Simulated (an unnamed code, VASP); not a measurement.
**BeTe5 in VASP and in the unnamed code**

```
Be Te
1.0
     6.36421    0.00000    0.00000
    -3.18210    5.51156    0.00000
     0.00000    0.00000    6.82737
Be Te
1 5
Direct
  0.00000 0.00000 0.50000
  0.50000 0.00000 0.50000
  0.00000 0.50000 0.50000
  0.50000 0.50000 0.50000
  0.33333 0.66667 0.14944
  0.66667 0.33333 0.85056
```

Alike in both runs: functional PBE; k mesh 6 × 6 × 6; occupations gaussian, width 0.1 eV; no spin polarisation.

The unnamed code relaxed the structure, and its values are those at the end. VASP's run is a single point on that final structure, the one shown.

|  | VASP | unnamed code |
| --- | --- | --- |
| version | VASP 6.6.1 | unnamed code |
| potentials or method | VASP PAW PBE potentials, release 64 (Be, Te) | scalar-relativistic, plane waves, PAW |
| plane-wave cutoff (eV) | 520 | 420 |
| valence electrons in the cell | 32 | 82 |

```tsv
	VASP	unnamed code	unnamed code less VASP
gap on the k mesh at the Fermi level (eV)	none	none	-
pressure (GPa)	0.0	0.0	+0.02
```

A gap of «none» marks a metal or a gap that the smearing closes. VASP's potentials hold 32 valence electrons a cell and the unnamed code's 82, so a difference there can come from the potentials and not from the codes.

Spin-orbit coupling is off throughout.

Time and hardware:

- unnamed code: 5.2 min of wall time on 1 thread of an Intel Xeon at 2.5 GHz (Skylake/Cascade Lake), started by `dft run input.yaml --threads 1 --pin off --max-ram 2560MiB --backend cpu --events-out ev --progress --plain --runs-dir out`.

Each time is that of a single run on a shared host, so it is rough. The unnamed code's time covers its whole relaxation, of 7 steps. The unnamed code was a development build. These times show the scale of the cost.
